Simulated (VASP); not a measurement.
Runs of VASP 6.6.1 on Si. The structure is that of space group P6/mmm (No. 191), or close to it. The cells are those of the table. This isn't the form of Si at room conditions, which is diamond.

```csv
cell,gap on the mesh (eV),pressure (GPa)
"a = 2.565, b = 2.565, c = 2.303 Å, angles 90.0, 90.0, 120.0°, 1 atom",none,20.4
"a = 2.451, b = 2.451, c = 2.522 Å, angles 90.0, 90.0, 120.0°, 1 atom",none,19.7
"a = 2.489, b = 2.489, c = 2.446 Å, angles 90.0, 90.0, 120.0°, 1 atom",none,(a)
"a = 2.527, b = 2.527, c = 2.373 Å, angles 90.0, 90.0, 120.0°, 1 atom",none,19.4
```

Alike in all rows: task single point; level r2SCAN; potentials or basis VASP PAW PBE potentials, release 64 (Si); no spin polarisation; k mesh 16 × 16 × 14; cutoff (eV) 550; smearing gaussian 0.05 eV.

Estimate the missing entries.

(a) 19.1.

Caveats: the PAW data sets were made with another functional, which shifts forces and pressure a little; the stress differs along the axes, from 15 to 32 GPa (at least some runs); the stress differs along the axes, from 3 to 28 GPa (at least some runs); the stress differs along the axes, from 12 to 23 GPa (at least some runs); the cell stands under pressure (at least some runs).

A gap of «none» marks levels without a gap at the run's occupations.

Timing: 4 timed runs behind this (r2SCAN single point) took 66 to 93 s of wall time each, on one MPI rank of AMD EPYC (Zen 3) or Intel Xeon (Emerald Rapids). Launch command: `mpirun -np 1 vasp_std > vasp.out`. The hosts were shared with other jobs, which can slow a run.
